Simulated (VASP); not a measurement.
Here is a VASP 6.6.1 calculation.

The input INCAR:

```
PREC     = Accurate       # precision mode
ENCUT    = 600            # plane-wave cutoff, eV
EDIFF    = 1E-6           # SCF threshold, eV
ISMEAR   = 1              # smearing method
SIGMA    = 0.01           # smearing width, eV
LREAL    = False          # projectors in reciprocal space
LASPH    = True           # aspherical terms in the spheres
NELM     = 120            # most SCF steps
ALGO     = Normal         # electronic algorithm
ISIF     = 2              # what is computed and relaxed
LWAVE    = False          # write WAVECAR
LCHARG   = False          # write CHGCAR
NBANDS   = 20             # bands
GGA_COMPAT= False
```

KPOINTS

```
regular mesh
0
Gamma
  10 10 4
```

Contents of POSCAR:

```
O
1.0
    2.2369318870      0.0000000000      0.0000000000
   -1.1184659435      1.9372398407      0.0000000000
    0.0000000000      0.0000000000      6.4986812335
O
4
Direct
    0.3333333333      0.6666666667      0.1589002951
    0.6666666667      0.3333333333      0.6589002951
    0.3333333333      0.6666666667      0.3410997049
    0.6666666667      0.3333333333      0.8410997049
```

Potentials or basis: VASP PAW LDA potentials, release 64 (O).

Command:

```console
$ cat potpaw_LDA.64/O/POTCAR > POTCAR
$ mpirun -np 1 vasp_std > vasp.out
```

(1) What does it give for the largest force?

(2) Predict the pressure.

(3) Predict the band gap on the k mesh.

## Answers

(1) 2.082 eV/Å.

(2) 38.8 GPa.

(3) zero (bands 12 and 13 overlap by 3.72 eV).

Caveat: the standard files for N, O and F lose accuracy on very short bonds; spin is off for a triplet molecule; the stress differs along the axes, from 30 to 57 GPa; forces of over 1 eV/Å act on the atoms, so gaps and moduli don't describe the material at rest.

Time and hardware: the LDA single point behind this (4 atoms in its input) took 39 s of wall time on one MPI rank of Intel Xeon 8481C. The host was shared with other jobs.
